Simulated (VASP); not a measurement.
Ni: single point with HSE06

The system is Ni.

```
Ni
1.0
     0.00000    1.70689    1.70689
     1.70689    0.00000    1.70689
     1.70689    1.70689    0.00000
Ni
1
Direct
  0.00000 0.00000 0.00000
```

```json
{
  "Program": "VASP 6.6.1",
  "Task": "single point",
  "Functional": "HSE06",
  "Potentials or basis": "VASP PAW PBE potentials, release 64 (Ni)",
  "Cutoff": "520 eV",
  "k mesh": "6 × 6 × 6",
  "Occupations": "fermi-dirac, width 0.1 eV",
  "Spin": "no spin polarisation"
}
```

```json
{"Pressure": "12.1 GPa", "Band gap on the k mesh": "zero (bands 5 and 6 overlap by 2.23 eV)"}
```

Levels at points of the mesh, in eV from the Fermi level:
```csv
k point,band 2,band 3,band 4,band 5,band 6,band 7,band 8,band 9
"(0.00, 0.00, 0.00)",-2.61,-2.61,-2.61,-1.71,-1.71,26.50,31.43,31.43
"(0.50, 0.00, 0.00)",-2.94,-2.94,-0.16,-0.16,0.40,8.41,24.89,28.83
"(0.50, 0.50, 0.00)",-4.89,-0.73,0.52,0.52,3.71,12.04,17.79,17.79
```

Run time: 4.6 min on 1 thread of AMD EPYC 7R13 Processor (Zen 3), with other jobs on the host, peak memory 0.19 GiB.

Caveat: the k points lie up to 0.53 Å⁻¹ apart, too coarse for converged energies and pressures of a metal; the PAW data sets were made with another functional, which shifts forces and pressure a little; the run has no spin polarisation. Spin polarisation is off, so any magnetic state and its effect on volume and gap are missing.
